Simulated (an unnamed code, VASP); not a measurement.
**Two plane-wave programs on ZnCd2Te2S**

```xyz
6
Lattice="5.3610 0.0000 0.0000 0.0000 5.3610 0.0000 0.0000 0.0000 6.0951" Properties=species:S:1:pos:R:3 pbc="T T T"
Zn    2.6805    2.6805    0.0000
Cd    2.6805    0.0000    3.0475
Cd    0.0000    2.6805    3.0475
Te    2.6805    0.0000    0.0000
Te    0.0000    2.6805    0.0000
S     0.0000    0.0000    3.0475
```

Alike in both runs: functional PBE; k mesh 8 × 8 × 6; occupations gaussian, width 0.1 eV; no spin polarisation.

The unnamed code relaxed the structure, and its values are those at the end. VASP's run is a single point on that final structure, the one shown.

```csv
,VASP,unnamed code
version,VASP 6.6.1,unnamed code
potentials or method,"VASP PAW PBE potentials, release 64 (Zn, Cd, Te, S)","scalar-relativistic, plane waves, PAW"
plane-wave cutoff (eV),520,420
valence electrons in the cell,54,90
```

|  | VASP | unnamed code | unnamed code less VASP |
| --- | --- | --- | --- |
| gap on the k mesh at the Fermi level (eV) | none | none | - |
| pressure (GPa) | 0.0 | 0.0 | -0.06 |

A gap of «none» marks a metal or a gap that the smearing closes. VASP's potentials hold 54 valence electrons a cell and the unnamed code's 90, so a difference there can come from the potentials and not from the codes.

Neither program's run includes spin-orbit coupling.

Run times:

|  | unnamed code | VASP |
| --- | --- | --- |
| wall time | 197 s | not given |
| run on | 1 thread | 1 core |
| processor | Intel Xeon at 2.5 GHz (Skylake/Cascade Lake) | virtual AMD Turin |
| launch command | `dft run input.yaml --threads 1 --pin off --max-ram 2560MiB --backend cpu --events-out ev --progress --plain --runs-dir out` | `mpirun -np 1 vasp_std > vasp.out` |

Each time is that of a single run on a host shared with other jobs, which can slow it. The unnamed code's time covers its whole relaxation, of 3 steps. The unnamed code was a development build.
